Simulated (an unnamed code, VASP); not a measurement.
## Al3H2 in VASP and in the unnamed code

Contents of INCAR:

```
PREC = Accurate ; ENCUT = 500
EDIFF = 1E-7 ; ISMEAR = 0
SIGMA = 0.1 ; LREAL = F
LASPH = T ; NELM = 120
ALGO = Normal ; ISIF = 3
LWAVE = F ; LCHARG = F
GGA = PE ; IBRION = 2
NSW = 90 ; EDIFFG = -0.04
GGA_COMPAT = F ; NELMIN = 4
```

File KPOINTS:

```
regular mesh
0
Gamma
  6 6 4
```

The input POSCAR:

```
Al3H2
1.0
    3.7713368117      0.0000000000      0.0000000000
   -1.8856684059      3.2660734852      0.0000000000
    0.0000000000      0.0000000000      4.7991587824
Al H
3 2
Direct
    0.0010495300      0.2510495300      0.0000000000
    0.7489504700      0.7500000000      0.0000000000
    0.2500000000      0.9989504700      0.0000000000
    0.3333333333      0.6666666667      0.2500000000
    0.3333333333      0.6666666667      0.7500000000
```

Input for the unnamed code:

```yaml
crystal:
  lattice:
    - [3.7713368117, 0.0, 0.0]
    - [-1.8856684059, 3.2660734852, 0.0]
    - [0.0, 0.0, 4.7991587824]
  atoms:
    - { symbol: Al, position: [0.00104953, 0.25104953, 0.0] }
    - { symbol: Al, position: [0.74895047, 0.75, 0.0] }
    - { symbol: Al, position: [0.25, 0.99895047, 0.0] }
    - { symbol: H, position: [0.3333333333, 0.6666666667, 0.25] }
    - { symbol: H, position: [0.3333333333, 0.6666666667, 0.75] }
basis:
  ecutwfc: 420
kpoints:
  mp_grid: { grid: [6, 6, 4] }
hamiltonian:
  xc: pbe
scf:
  occupations: { method: gaussian, width: 0.1 }
  lower_state_search: "off"
output:
  forces: true
  stress: true
  eigenvalues: true
relax:
  adjacent_minimum: "off"
  f_tol: 0.04
  max_steps: 70
  cell: { stress_tol: 0.4 }
```

Alike in both runs: task relaxation of cell and atoms; functional PBE; k mesh 6 × 6 × 4; occupations gaussian, width 0.1 eV; no spin polarisation.

|  | VASP | unnamed code |
| --- | --- | --- |
| version | VASP 6.6.1 | unnamed code |
| potentials or method | VASP PAW PBE potentials, release 64 (Al, H) | scalar-relativistic, plane waves, PAW |
| plane-wave cutoff (eV) | 500 | 420 |
| valence electrons in the cell | 11 | 11 |

|  | VASP | unnamed code | unnamed code less VASP |
| --- | --- | --- | --- |
| gap on the k mesh at the Fermi level, each at its own relaxed structure (eV) | none | none | - |
| relaxed volume (Å³/atom) | 14.82 | 15.00 | +0.178 |
| relaxed length of the cell vector where the two differ most in proportion (Å) | 3.747 | 3.773 | +0.0262 |

A gap of «none» marks a metal or a gap that the smearing closes.

Noted on VASP's run: the volume moved by over 15 %.

Time and hardware:

- unnamed code: 32 s of wall time on 1 thread of an Arm Neoverse V2, started by `dft run input.yaml --threads 1 --pin off --max-ram 2560MiB --backend cpu --events-out ev --progress --plain --runs-dir out`.

Each time is that of a single run on a shared host, so it is rough. The unnamed code's time covers its whole relaxation, of 17 steps. The unnamed code was a development build. These times show the scale of the cost.
